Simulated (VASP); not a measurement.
# SrLaMg6: single point with PBE

The system is SrLaMg6.

```
La Sr Mg
1.0
     5.35663    0.00000    0.00000
     0.00000    3.69998    5.76133
     0.00000   -3.69998    5.76133
La Sr Mg
1 1 6
Cartesian
  2.6783 0.0000 9.7397
  2.6783 0.0000 3.8943
  0.0000 0.0000 1.6776
  0.0000 0.0000 7.5646
  0.0000 1.8948 4.8734
  0.0000 -1.8948 4.8734
  2.6783 1.8128 6.7339
  2.6783 -1.8128 6.7339
```

```
Program                : VASP 6.6.1
Task                   : single point
Functional             : PBE
Potentials or basis    : VASP PAW PBE potentials, release 64 (La, Sr_sv, Mg)
Cutoff                 : 520 eV
k mesh                 : 5 × 5 × 5
Occupations            : fermi-dirac, width 0.05 eV
Spin                   : no spin polarisation
Dipole correction      : no
Further INCAR settings : ALGO = Fast; EDIFF = 1e-06; NBANDS = 26
```

The pressure is 0.5 GPa. The largest force is 0.123 eV/Å and the band gap on the k mesh is zero (an odd number of electrons rules out a gap without spin polarisation).

Forces in eV/Å, atoms in the order of the input:
```
La   0.000  0.000  0.096
Sr   0.000  0.000  0.005
Mg   0.000  0.000 -0.123
Mg   0.000  0.000 -0.056
Mg   0.000  0.008 -0.051
Mg   0.000 -0.008 -0.051
Mg   0.000 -0.065  0.089
Mg   0.000  0.065  0.089
```

Stress tensor (GPa, compression positive):
```
0.54 0.00 0.00
0.00 0.60 0.00
0.00 0.00 0.49
```

Levels at points of the mesh, in eV from the Fermi level:
| k point | band 13 | band 14 | band 15 | band 16 | band 17 | band 18 | band 19 | band 20 | band 21 | band 22 |
| --- | --- | --- | --- | --- | --- | --- | --- | --- | --- | --- |
| (0.00, 0.00, 0.00) | -1.46 | -0.98 | -0.79 | -0.48 | -0.44 | -0.08 | 0.56 | 1.38 | 1.50 | 1.61 |

It took 6.7 min on 1 thread of Intel(R) Xeon(R) Platinum 8488C (Sapphire Rapids) (shared host), peak memory 0.47 GiB.

Caveat: spin-orbit coupling is left out, which moves the levels of the heavy elements.
